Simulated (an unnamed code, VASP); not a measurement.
# Ni in VASP and in the unnamed code

```xyz
4
Lattice="2.3520 0.0000 0.0000 -1.1760 2.0369 0.0000 0.0000 0.0000 7.7113" Properties=species:S:1:pos:R:3 pbc="T T T"
Ni    0.0000    0.0000    7.7113
Ni    0.0000    0.0000    3.8556
Ni    0.0000    1.3579    1.9278
Ni    1.1760    0.6790    5.7835
```

Alike in both runs: task single point; functional LDA; k mesh 17 × 17 × 5; occupations fermi-dirac, width 0.05 eV; collinear spin.

|  | VASP | unnamed code |
| --- | --- | --- |
| version | VASP 6.6.1 | unnamed code |
| potentials or method | VASP PAW LDA potentials, release 64 (Ni) | plane waves (420 eV) with PAW, scalar-relativistic |
| plane-wave cutoff (eV) | 520 | 420 |
| valence electrons in the cell | 40 | 72 |

The unnamed code gave:

| Quantity | Value |
| --- | --- |
| pressure (GPa) | 26.1 |
| traceless stress, the component that is largest in VASP (GPa) | -0.23 |
| net moment per atom (μB) | 0.56 |
| size of the moment on the site where the two differ most (μB) | 0.59 |

Task: Estimate VASP's values.

Result: Pressure (GPa): 25.6; traceless stress, the component that is largest in VASP (GPa): -0.09; net moment per atom (μB): 0.54; size of the moment on the site where the two differ most (μB): 0.55.

The unnamed code warns that its potentials were made for another functional, while VASP's fit it. LDA's correlation is that of Perdew and Zunger in VASP and of Perdew and Wang (1992) in the unnamed code. Site moments also hang on the region over which each program counts them. VASP's potentials hold 40 valence electrons a cell and the unnamed code's 72, so a difference there can come from the potentials and not from the codes.
